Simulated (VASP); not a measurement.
Wanted: the native input for a VASP 6.6.1 run.

```yaml
Task: single point
Functional: r2SCAN
Potentials_or_basis: VASP PAW PBE potentials, release 64 (B, P)
Cutoff: 520 eV
k_mesh: 10 × 10 × 10
Occupations: gaussian, width 0.01 eV
Spin: no spin polarisation
Dipole_correction: no
Further_INCAR_settings: ALGO = Normal; EDIFF = 1e-06; NBANDS = 11
```

The system is BP.

```
B P
1.0
    -0.01765    2.27335    2.27335
     2.27335   -0.01765    2.27335
     2.27335    2.27335   -0.01765
B P
1 1
Cartesian
  -0.0013 -0.0013 -0.0013
  1.1335 1.1335 1.1335
```

This cell differs from its parent crystal: epitaxial 111 strain +1.0%.

The input as run:

POSCAR

```
BP
1.0
   -0.0176534898      2.2733453358      2.2733453358
    2.2733453358     -0.0176534898      2.2733453358
    2.2733453358      2.2733453358     -0.0176534898
B P
1 1
Direct
   -0.0002845727     -0.0002845727     -0.0002845727
    0.2502845727      0.2502845727      0.2502845727
```

INCAR.step1

```
SYSTEM = BP
PREC = Accurate
ENCUT = 520
ISMEAR = 0
SIGMA = 0.01
LREAL = .FALSE.
LASPH = .TRUE.
NELM = 80
NBANDS = 11
GGA = PE
ALGO = Normal
EDIFF = 1E-4
LWAVE = .TRUE.
LCHARG = .FALSE.
```

INCAR.step2

```
SYSTEM = BP
PREC = Accurate
ENCUT = 520
EDIFF = 1E-6
ISMEAR = 0
SIGMA = 0.01
LREAL = .FALSE.
LASPH = .TRUE.
NELM = 80
ALGO = Normal
ISIF = 2
LWAVE = .FALSE.
LCHARG = .TRUE.
METAGGA = R2SCAN
LMIXTAU = .TRUE.
LELF = .TRUE.
LVHAR = .TRUE.
NBANDS = 11
ISTART = 1
```

KPOINTS

```
regular mesh
0
G
  10 10 10
  0 0 0
```

Potentials or basis: VASP PAW PBE potentials, release 64 (B, P).

Command:

```console
$ cat potpaw_PBE.64/B/POTCAR potpaw_PBE.64/P/POTCAR > POTCAR
$ cp INCAR.step1 INCAR
$ mpirun -np 1 vasp_std > vasp.out
$ cp INCAR.step2 INCAR
$ mpirun -np 1 vasp_std > vasp.out
```

It gave:

```
Pressure               : -3.5 GPa
Band gap on the k mesh : 1.41 eV (least direct gap 3.49 eV)
```

Caveat: the cell differs from its parent crystal (epitaxial 111 strain +1.0%); the cell stands under tension; the PAW data sets were made with another functional, which shifts forces and pressure a little.

Run time: 97 s on 1 thread of Intel Xeon 8259CL, with other jobs on the host, peak memory 0.16 GiB.
